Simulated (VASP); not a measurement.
Crystal: Al.

```xyz
1
Lattice="0.0000 2.0250 2.0250 2.0250 0.0000 2.0250 2.0250 2.0250 0.0000" Properties=species:S:1:pos:R:3 pbc="T T T"
Al    0.0000    0.0000    0.0000
```

```yaml
Program: VASP 6.6.1
Task: relaxation of cell and atoms
Functional: LDA
Potentials_or_basis: VASP PAW LDA potentials, release 64 (Al)
Cutoff: 500 eV
k_mesh: 23 × 23 × 23
Occupations: methfessel-paxton, width 0.1 eV
Spin: no spin polarisation
```

At the start: pressure -3.7 GPa; volume 16.61 Å³/atom.

Task: How do energy, volume and symmetry change on relaxing?

Result: Over 3 steps the energy falls by 9.7 meV/atom and the volume is 15.81 Å³/atom (-4.8 %); space group Fm-3m (No. 225, to 0.1 Å) before and after.

Step by step:
| step | energy change (eV) | largest force (eV/Å) | pressure (GPa) | volume (Å³) |
| --- | --- | --- | --- | --- |
| 1 | 0.0000 | 0.0000 | -3.70 | 16.61 |
| 2 | -0.0095 | 0.0000 | 0.59 | 15.70 |
| 3 | -0.0097 | 0.0000 | 0.01 | 15.81 |

Final structure:
```yaml
crystal:
  lattice:
    - [0.00000, 1.99204, 1.99204]
    - [1.99204, 0.00000, 1.99204]
    - [1.99204, 1.99204, 0.00000]
  atoms:
    - { symbol: Al, position: [0.00000, 0.00000, 0.00000] }
```

The LDA cell relaxation behind this took 30 s on one MPI rank of Intel Xeon (Emerald Rapids). Command: `mpirun -np 1 vasp_std > vasp.out`. The host was shared, so the time is rough.
